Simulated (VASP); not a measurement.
Hf7AlO15 (a cell with a defect): single point with PBE

System: Hf7AlO15 (a cell with a defect).

```xyz
23
Lattice="0.0000 5.0697 5.1017 5.2943 0.0000 5.1017 5.2943 5.0697 0.0000" Properties=species:S:1:pos:R:3 pbc="T T T"
Hf    0.1723    1.3118    1.1855
Hf    7.8005    6.4022    3.7969
Hf    7.8323    6.4623    8.8934
Hf    2.9741    3.5447    1.1359
Hf    2.8138    3.6228    6.3187
Hf    5.0689    3.8464    3.8484
Hf   10.5020    8.8301    8.8239
Al    5.2998    6.2908    6.2416
O     1.7377    0.0832    2.1405
O     4.6261    4.7966    7.0441
O     6.0913    5.4397    4.7422
O     6.1038    5.4345    9.6329
O     3.9690    2.3736    2.5262
O     9.2334    7.4856    7.6535
O     4.1219    2.3659    5.0498
O     4.1518    7.3641    5.1207
O     6.7921    2.8025    4.8005
O     6.8308    7.9513    4.7940
O     1.3051    2.7410    2.2656
O     6.7555    6.9640    7.1825
O     4.2992    4.8928    2.0737
O     8.7831    4.7473    4.5653
O     3.4282    4.7806    4.5722
```

```json
{"Program": "VASP 6.6.1", "Task": "single point", "Functional": "PBE", "Potentials or basis": "VASP PAW PBE potentials, release 64 (Hf_pv, Al, O)", "Cutoff": "520 eV", "k mesh": "2 × 2 × 2, shifted", "Occupations": "fermi-dirac, width 0.01 eV", "Spin": "no spin polarisation", "Dipole correction": "no", "Charge": "1", "Further INCAR settings": "ALGO = Normal; EDIFF = 1e-06; NBANDS = 98; NELECT = 162.0"}
```

| Item | Value |
| --- | --- |
| Largest force | 0.468 eV/Å |

Forces in eV/Å, atoms in the order of the input:
```
Hf  -0.098  0.039 -0.196
Hf  -0.101 -0.046 -0.198
Hf   0.054 -0.029 -0.373
Hf  -0.055  0.062 -0.227
Hf   0.126  0.032 -0.420
Hf  -0.050  0.066 -0.281
Hf  -0.175 -0.020 -0.310
Al  -0.035 -0.024 -0.085
O    0.039 -0.065  0.097
O    0.017 -0.011  0.059
O   -0.013  0.020  0.014
O    0.085 -0.005  0.035
O   -0.147 -0.022  0.078
O   -0.039  0.118  0.121
O    0.054  0.038  0.463
O    0.106 -0.020  0.113
O    0.080  0.037  0.228
O    0.110  0.077  0.142
O    0.050 -0.135  0.157
O   -0.034  0.023  0.134
O   -0.008 -0.037  0.009
O    0.084  0.015  0.151
O   -0.050 -0.113  0.288
```

Levels at points of the mesh, in eV from the Fermi level:
```tsv
k point	band 77	band 78	band 79	band 80	band 81	band 82	band 83	band 84	band 85	band 86
(0.25, 0.25, 0.25)	-1.18	-1.02	-0.77	-0.55	-0.35	3.39	3.68	4.06	4.13	4.35
```

Run time: 14 min on 1 thread of Oxide Virtual Turin-like Processor, with other jobs on the host, peak memory 0.59 GiB.

Caveat: the cell carries a net charge on a neutralising background, which shifts energy and pressure; the cell is charged against a uniform background, so pressure and absolute levels hang on convention; spin-orbit coupling is left out, which moves the levels of the heavy elements.
